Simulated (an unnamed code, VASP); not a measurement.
# CoSi3: VASP beside the unnamed code

```xyz
8
Lattice="0.0000 5.0808 5.0808 5.0808 0.0000 5.0808 5.0808 5.0808 0.0000" Properties=species:S:1:pos:R:3 pbc="T T T"
Co    0.0000    0.0000    0.0000
Co    2.5404    2.5404    2.5404
Si    6.3510    6.3510    6.3510
Si    3.8106    3.8106    6.3510
Si    3.8106    6.3510    3.8106
Si    6.3510    3.8106    3.8106
Si    7.6212    7.6212    7.6212
Si    5.0808    5.0808    5.0808
```

Alike in both runs: functional PBE; k mesh 4 × 4 × 4; occupations gaussian, width 0.2 eV; collinear spin.

The unnamed code relaxed the structure, and its values are those at the end. VASP's run is a single point on that final structure, the one shown.

|  | VASP | unnamed code |
| --- | --- | --- |
| version | VASP 6.6.1 | unnamed code |
| potentials or method | VASP PAW PBE potentials, release 64 (Co, Si) | scalar-relativistic, plane waves, PAW |
| plane-wave cutoff (eV) | 600 | 420 |
| valence electrons in the cell | 42 | 58 |

|  | VASP | unnamed code | unnamed code less VASP |
| --- | --- | --- | --- |
| gap on the k mesh at the Fermi level (eV) | none | none | - |
| pressure (GPa) | 0.1 | 0.6 | +0.45 |
| net moment per atom (μB) | 0.59 | 0.62 | +0.027 |
| size of the moment on the site where the two differ most (μB) | 2.23 | 2.50 | +0.278 |

Site moments also hang on the region over which each program counts them. A gap of «none» marks a metal or a gap that the smearing closes. The functional is the same, so the differences come from potentials, cutoffs and numerics. VASP's potentials hold 42 valence electrons a cell and the unnamed code's 58, so a difference there can come from the potentials and not from the codes.

Run times:

|  | VASP | unnamed code |
| --- | --- | --- |
| wall time | not given | 88 s |
| run on | 1 core | 1 thread |
| processor | virtual AMD Turin | AMD EPYC 7R43 (Zen 3) |
| launch command | `mpirun -np 1 vasp_std > vasp.out` | `dft run input.yaml --threads 1 --pin off --max-ram 2560MiB --backend cpu --events-out ev --progress --plain --runs-dir out` |

Each run was timed once on a shared host, so it is rough. The unnamed code's time covers its whole relaxation, of 11 steps. The unnamed code was a development build.
